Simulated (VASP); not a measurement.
# MgPd (P1) in VASP: notebook, part 2 of 2

VASP 6.6.1. Earlier steps stand in the parts before.

## (5) Single point, LDA

The input, INCAR:

```
PREC = Accurate
ENCUT = 520
EDIFF = 1E-6
ISMEAR = -1
SIGMA = 0.1
LREAL = F
LASPH = T
NELM = 80
ALGO = Normal
ISIF = 2
LWAVE = F
LCHARG = F
GGA = CA
NBANDS = 13
```

The input, KPOINTS:

```
regular mesh
0
Gamma
  6 6 6
```

The input, POSCAR:

```
MgPd
1.0
    3.1600000000      0.0000000000      0.0000000000
    0.0000000000      3.1600000000      0.0000000000
    0.0000000000      0.0000000000      3.1600000000
Mg Pd
1 1
Direct
    0.0301200000      0.0760700000      0.0069200000
    0.4850467089      0.5303400000      0.4926200000
```

Potentials or basis: VASP PAW LDA potentials, release 64 (Mg, Pd).

Run with:

```
cat potpaw_LDA.64/Mg/POTCAR potpaw_LDA.64/Pd/POTCAR > POTCAR
mpirun -np 1 vasp_std > vasp.out
```

OUTCAR:

```text
PREC = Accurate
   ENCUT = 520
   EDIFF = 1E-6
   ISMEAR = -1
   LREAL = F
   LASPH = T
   NELM = 80
   ISIF = 2
   GGA = CA

 ion  position               nearest neighbor table
   1  0.030  0.076  0.007-   2 2.55   2 2.60   2 2.72   2 2.72   2 2.77   2 2.77   2 2.88   2 2.93

   2  0.485  0.530  0.493-   1 2.55   1 2.60   1 2.72   1 2.72   1 2.77   1 2.77   1 2.88   1 2.93

  LATTYP: Found a simple cubic cell.
 ALAT       =     3.1600000000

[... 569 lines left out ...]

 [... further k-points ...]

------------------------ aborting loop because EDIFF is reached ----------------------------------------

  FORCE on cell =-STRESS in cart. coord.  units (eV):
  Direction    XX          YY          ZZ          XY          YZ          ZX
  --------------------------------------------------------------------------------------
  -------------------------------------------------------------------------------------
  Total       -0.8105681     -0.8149463     -0.6638801      0.2651815      0.0896487      0.0885092
  in kB      -41.1565361    -41.3788400    -33.7084665     13.4645702      4.5519057      4.4940468
  external PRESSURE =     -38.7479475 kB  Pullay stress =       0.0000000 kB

 VOLUME and BASIS-vectors are now :
 -----------------------------------------------------------------------------
  energy-cutoff  :      520.00
  volume of cell :       31.55
      direct lattice vectors                 reciprocal lattice vectors
     3.160000000  0.000000000  0.000000000     0.316455696  0.000000000  0.000000000
     0.000000000  3.160000000  0.000000000     0.000000000  0.316455696  0.000000000
     0.000000000  0.000000000  3.160000000     0.000000000  0.000000000  0.316455696

 POSITION                                       TOTAL-FORCE (eV/Angst)
 -----------------------------------------------------------------------------------
      0.09518      0.24038      0.02187        -0.589394     -0.596943     -0.197400
      1.53275      1.67587      1.55668         0.589394      0.596943      0.197400
 -----------------------------------------------------------------------------------
    total drift:                               -0.000214     -0.000243     -0.000136

  FREE ENERGIE OF THE ION-ELECTRON SYSTEM (eV)
  ---------------------------------------------------
  free  energy   TOTEN  =        -9.7414153225 eV

  energy  without entropy=       -9.6962451589  energy(sigma->0) =       -9.71883024
```

It took 20 s on 1 thread of AMD EPYC 7R13 (Zen 3), shared host; peak memory 0.14 GiB.

Results:

```yaml
Free_energy: -9.7414 eV
Pressure: -3.9 GPa
Largest_force: 0.862 eV/Å
Band_gap_on_the_k_mesh: zero (bands 6 and 7 overlap by 3.68 eV)
```

Forces in eV/Å, atoms in the order of the input:
```
Mg  -0.589 -0.597 -0.197
Pd   0.589  0.597  0.197
```

Caveat: the cell stands under tension.

## (6) Single point, LDA

This run uses another cell than the first one, of 15.86 Å³/atom.

The input, INCAR:

```
SYSTEM = MgPd
ALGO     = Normal         ! electronic algorithm
EDIFF    = 1E-6           ! SCF threshold, eV
ENCUT    = 520            ! plane-wave cutoff, eV
ISIF     = 2              ! what is computed and relaxed
ISMEAR   = -1             ! smearing method
LASPH    = .TRUE.         ! aspherical terms in the spheres
LCHARG   = .TRUE.         ! write CHGCAR
LELF     = .TRUE.         ! ELF
LREAL    = .FALSE.        ! projectors in reciprocal space
LVHAR    = .TRUE.       
LWAVE    = .FALSE.        ! write WAVECAR
NBANDS   = 13             ! bands
NELM     = 60             ! most SCF steps
PREC     = Accurate       ! precision mode
SIGMA    = 0.1            ! smearing width, eV
```

The input, KPOINTS:

```
k-points
0
G
  6 6 6
  0 0 0
```

The input, POSCAR:

```
MgPd
1.0
    3.1652579132      0.0000000000      0.0000000000
    0.0000000000      3.1652579132      0.0000000000
    0.0000000000      0.0000000000      3.1652579132
Mg Pd
1 1
Direct
    0.0301200000      0.0760700000      0.0069200000
    0.4901100000      0.5303400000      0.4926200000
```

Potentials or basis: VASP PAW LDA potentials, release 64 (Mg, Pd).

Run with:

```
cat potpaw_LDA.64/Mg/POTCAR potpaw_LDA.64/Pd/POTCAR > POTCAR
mpirun -np 1 vasp_std > vasp.out
```

Wall time 20 s (1 thread of AMD EPYC 7R13 (Zen 3), shared host); peak memory 0.14 GiB.

Results (log left out):

| Quantity | Value |
| --- | --- |
| Free energy | -9.7462 eV |
| Pressure | -4.5 GPa |
| Largest force | 0.797 eV/Å |
| Band gap on the k mesh | zero (bands 6 and 7 overlap by 3.69 eV) |

Forces in eV/Å, atoms in the order of the input:
```
Mg  -0.514 -0.579 -0.191
Pd   0.514  0.579  0.191
```

Stress tensor (GPa, compression positive):
```
-4.61  1.18  0.39
 1.18 -4.79  0.44
 0.39  0.44 -4.06
```

Levels at points of the mesh, in eV from the Fermi level:
| k point | band 4 | band 5 | band 6 | band 7 | band 8 | band 9 |
| --- | --- | --- | --- | --- | --- | --- |
| (0.00, 0.00, 0.00) | -1.99 | -1.95 | -1.95 | 6.98 | 7.04 | 7.10 |
| (0.50, 0.00, 0.00) | -2.74 | -2.71 | -1.87 | -0.22 | 8.70 | 10.40 |
| (0.00, 0.50, 0.00) | -2.73 | -2.71 | -1.88 | -0.21 | 8.70 | 10.39 |
| (0.00, 0.00, 0.50) | -2.73 | -2.73 | -1.86 | -0.23 | 8.70 | 10.45 |
| (0.50, 0.50, 0.00) | -2.60 | -1.26 | -0.16 | -0.11 | 2.68 | 5.19 |
| (0.00, 0.50, 0.50) | -2.60 | -1.26 | -0.15 | -0.13 | 2.67 | 5.19 |
| (0.50, 0.00, 0.50) | -2.60 | -1.26 | -0.15 | -0.13 | 2.66 | 5.19 |
| (0.50, 0.50, 0.50) | -1.22 | -1.22 | 3.46 | 3.48 | 3.50 | 5.93 |

Caveat: the cell stands under tension.

## (7) Single point, LDA

This run uses another cell than the first one, of 15.70 Å³/atom.

The input, INCAR:

```
SYSTEM = MgPd
PREC = Accurate
ENCUT = 520
EDIFF = 1E-6
ISMEAR = -1
SIGMA = 0.1
LREAL = .FALSE.
LASPH = .TRUE.
NELM = 80
ALGO = Normal
ISIF = 2
LWAVE = .FALSE.
LCHARG = .TRUE.
GGA = CA
LELF = .TRUE.
LVHAR = .TRUE.
NBANDS = 13
```

The input, KPOINTS:

```
regular mesh
0
G
  6 6 6
  0 0 0
```

The input, POSCAR:

```
MgPd
1.0
    3.1547245311      0.0000000000      0.0000000000
    0.0000000000      3.1547245311      0.0000000000
    0.0000000000      0.0000000000      3.1547245311
Mg Pd
1 1
Direct
    0.0301200000      0.0760700000      0.0069200000
    0.4901100000      0.5303400000      0.4926200000
```

Run with:

```
cat potpaw_LDA.64/Mg/POTCAR potpaw_LDA.64/Pd/POTCAR > POTCAR
mpirun -np 1 vasp_std > vasp.out
```

Wall time 21 s (1 thread of AMD EPYC 7R13 (Zen 3), shared host); peak memory 0.14 GiB.

The run converged. Its results:

| Item | Value |
| --- | --- |
| Free energy | -9.7540 eV |
| Pressure | -3.6 GPa |
| Largest force | 0.828 eV/Å |
| Band gap on the k mesh | zero (bands 6 and 7 overlap by 3.69 eV) |

Forces on the atoms (eV/Å):
```
Mg  -0.533 -0.601 -0.199
Pd   0.533  0.601  0.199
```

Stress tensor (GPa, compression positive):
```
-3.68  1.22  0.41
 1.22 -3.87  0.46
 0.41  0.46 -3.10
```

Levels at points of the mesh, in eV from the Fermi level:
```csv
k point,band 2,band 3,band 4,band 5,band 6,band 7,band 8,band 9,band 10,band 11
"(0.00, 0.00, 0.00)",-4.01,-3.99,-2.01,-1.98,-1.97,7.02,7.08,7.15,10.06,10.09
"(0.50, 0.00, 0.00)",-3.64,-3.35,-2.77,-2.74,-1.89,-0.21,8.71,10.45,10.50,12.81
"(0.00, 0.50, 0.00)",-3.65,-3.35,-2.76,-2.75,-1.90,-0.21,8.71,10.44,10.48,12.88
"(0.00, 0.00, 0.50)",-3.64,-3.37,-2.76,-2.76,-1.88,-0.22,8.70,10.50,10.52,12.70
"(0.50, 0.50, 0.00)",-3.70,-2.66,-2.63,-1.27,-0.17,-0.12,2.71,5.26,13.26,14.18
"(0.00, 0.50, 0.50)",-3.68,-2.65,-2.63,-1.27,-0.16,-0.14,2.70,5.26,13.32,14.04
"(0.50, 0.00, 0.50)",-3.67,-2.65,-2.63,-1.27,-0.16,-0.14,2.69,5.26,13.35,13.99
"(0.50, 0.50, 0.50)",-4.16,-4.15,-1.23,-1.23,3.46,3.49,3.50,5.99,7.27,7.28
```

Caveat: the cell stands under tension.

## (8) The runs side by side

| cell | gap on the mesh (eV) | pressure (GPa) | largest force (eV/Å) |
| --- | --- | --- | --- |
| a = 3.160 Å, 2 atoms | none | -4.0 | 0.82 |
| a = 3.160 Å, 2 atoms | none | -3.9 | 0.86 |
| a = 3.165 Å, 2 atoms | none | -4.5 | 0.80 |
| a = 3.155 Å, 2 atoms | none | -3.6 | 0.83 |

Alike in all rows: task single point; level LDA; potentials or basis VASP PAW LDA potentials, release 64 (Mg, Pd); no spin polarisation; k mesh 6 × 6 × 6; cutoff (eV) 520; smearing fermi-dirac 0.1 eV.

Caveats: the cell stands under tension.

Absolute energies hang on the potentials; compare differences alone.
